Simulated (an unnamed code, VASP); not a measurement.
One calculation of InO, two programs

INCAR

```
ALGO     = Normal         # electronic algorithm
EDIFF    = 1E-6           # SCF threshold, eV
EDIFFG   = -0.04          # ionic threshold
ENCUT    = 600            # plane-wave cutoff, eV
GGA      = PE             # functional
IBRION   = 2              # ionic algorithm
ISIF     = 3              # what is computed and relaxed
ISMEAR   = 0              # smearing method
LASPH    = T              # aspherical terms in the spheres
LCHARG   = F              # write CHGCAR
LREAL    = F              # projectors in reciprocal space
LWAVE    = F              # write WAVECAR
NELM     = 60             # most SCF steps
NSW      = 90             # ionic steps
PREC     = Accurate       # precision mode
SIGMA    = 0.1            # smearing width, eV
```

Contents of KPOINTS:

```
k-points
0
Gamma
  6 6 4
```

File POSCAR:

```
InO
1.0
    5.4977100500      0.0000000000      0.0000000000
   -2.7488550200      4.7611565600      0.0000000000
    0.0000000000      0.0000000000      4.3430252800
In O
3 3
Direct
    0.5000000000      0.0000000000      0.0000000000
    0.0000000000      0.5000000000      0.0000000000
    0.5000000000      0.5000000000      0.0000000000
    0.3333333300      0.6666666700      0.0000000000
    0.6666666700      0.3333333300      0.0000000000
    0.0000000000      0.0000000000      0.0000000000
```

Input for the unnamed code:

```yaml
crystal:
  lattice:
    - [5.49771005, 0.0, 0.0]
    - [-2.74885502, 4.76115656, 0.0]
    - [0.0, 0.0, 4.34302528]
  atoms:
    - { symbol: In, position: [0.5, 0.0, 0.0] }
    - { symbol: In, position: [0.0, 0.5, 0.0] }
    - { symbol: In, position: [0.5, 0.5, 0.0] }
    - { symbol: O, position: [0.33333333, 0.66666667, 0.0] }
    - { symbol: O, position: [0.66666667, 0.33333333, 0.0] }
    - { symbol: O, position: [0.0, 0.0, 0.0] }
basis:
  ecutwfc: 420
kpoints:
  mp_grid: { grid: [6, 6, 4] }
hamiltonian:
  xc: pbe
scf:
  occupations: { method: gaussian, width: 0.1 }
  lower_state_search: "off"
output:
  forces: true
  stress: true
  eigenvalues: true
relax:
  adjacent_minimum: "off"
  f_tol: 0.04
  max_steps: 70
  cell: { stress_tol: 0.4 }
```

Alike in both runs: task relaxation of cell and atoms; functional PBE; k mesh 6 × 6 × 4; occupations gaussian, width 0.1 eV; no spin polarisation.

|  | VASP | unnamed code |
| --- | --- | --- |
| version | VASP 6.6.1 | unnamed code |
| potentials or method | VASP PAW PBE potentials, release 64 (In_d, O), cutoff 600 eV | scalar-relativistic, plane waves, PAW |
| valence electrons in the cell | 57 | 57 |

The unnamed code gave:

| Property | Result |
| --- | --- |
| gap on the k mesh at the Fermi level, each at its own relaxed structure (eV) | none |
| relaxed volume (Å³/atom) | 25.15 |
| relaxed cell length with the largest relative difference (Å) | 3.313 |

Problem. What did VASP give for the same quantities?

Solution. gap on the k mesh at the Fermi level, each at its own relaxed structure (eV): none; relaxed volume (Å³/atom): 23.90; relaxed cell length with the largest relative difference (Å): 3.248.

A gap of «none» marks a metal or a gap that the smearing closes. One of these differences is far larger than is usual between the two programs; its cause wasn't traced.

The k mesh is coarse, so the values compare programs but aren't converged. Noted on VASP's run: the volume moved by over 15 %.

Cost of the runs:

|  | unnamed code | VASP |
| --- | --- | --- |
| wall time | 108 s | not given |
| run on | 1 thread | 1 core |
| processor | Arm Neoverse V1 | Intel Xeon 6975P-C (Granite Rapids) |
| launch command | `dft run input.yaml --threads 1 --pin off --max-ram 2560MiB --backend cpu --events-out ev --progress --plain --runs-dir out` | `mpirun -np 1 vasp_std > vasp.out` |

Each run was timed once on a shared host, so it is rough. The unnamed code's time covers its whole relaxation, of 16 steps. The unnamed code was a development build.
